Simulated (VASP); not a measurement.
# WS: relaxation of the atoms with PBE

The system is WS, a slab with vacuum.

```xyz
4
Lattice="3.1885 0.0000 0.0000 -1.5943 2.7613 0.0000 0.0000 0.0000 31.9507" Properties=species:S:1:pos:R:3 pbc="T T T"
W     0.0000    1.8409    7.5000
W     0.0000    1.8409   24.4507
S     1.5943    0.9204    9.0709
S     1.5943    0.9204   22.8797
```

```json
{
  "Program": "VASP 6.6.1",
  "Task": "relaxation of the atoms",
  "Functional": "PBE",
  "Potentials or basis": "VASP PAW PBE potentials, release 64 (W_sv, S)",
  "Cutoff": "520 eV",
  "k mesh": "9 × 9 × 1",
  "Occupations": "gaussian, width 0.05 eV",
  "Spin": "no spin polarisation",
  "Dipole correction": "yes",
  "Further INCAR settings": "ALGO = Normal; EDIFF = 1e-07; IBRION = 2; EDIFFG = -0.02; NSW = 80"
}
```

```yaml
Energy_gained_by_relaxing: 7.8 meV/atom
Ionic_steps: 3
Band_gap_on_the_k_mesh: 0.41 eV (least direct gap 0.75 eV)
```

Step by step:
| step | energy change (eV) | largest force (eV/Å) | pressure (GPa) |
| --- | --- | --- | --- |
| 1 | 0.0000 | 0.7259 | -4.73 |
| 2 | -0.0176 | 0.4965 | -3.40 |
| 3 | -0.0312 | 0.0011 | -3.95 |

Final structure:
```yaml
crystal:
  lattice:
    - [3.18852, 0.00000, 0.00000]
    - [-1.59426, 2.76134, 0.00000]
    - [0.00000, 0.00000, 31.95067]
  atoms:
    - { symbol: W, position: [0.33333, 0.66667, 0.23540] }
    - { symbol: W, position: [0.33333, 0.66667, 0.76460] }
    - { symbol: S, position: [0.66667, 0.33333, 0.28324] }
    - { symbol: S, position: [0.66667, 0.33333, 0.71676] }
```

Levels at points of the mesh, in eV from the valence-band top:
```
           k point  band 17  band 18  band 19  band 20  band 21  band 22  band 23  band 24
(0.00, 0.00, 0.00)    -0.52    -0.52    -0.17    -0.17     0.58     0.58     0.58     0.58
```

Run time: 2.6 min on 1 thread of Intel(R) Xeon(R) Platinum 8488C (Sapphire Rapids), with other jobs on the host, peak memory 0.42 GiB.

Caveat: spin-orbit coupling is left out, which moves the levels of the heavy elements.
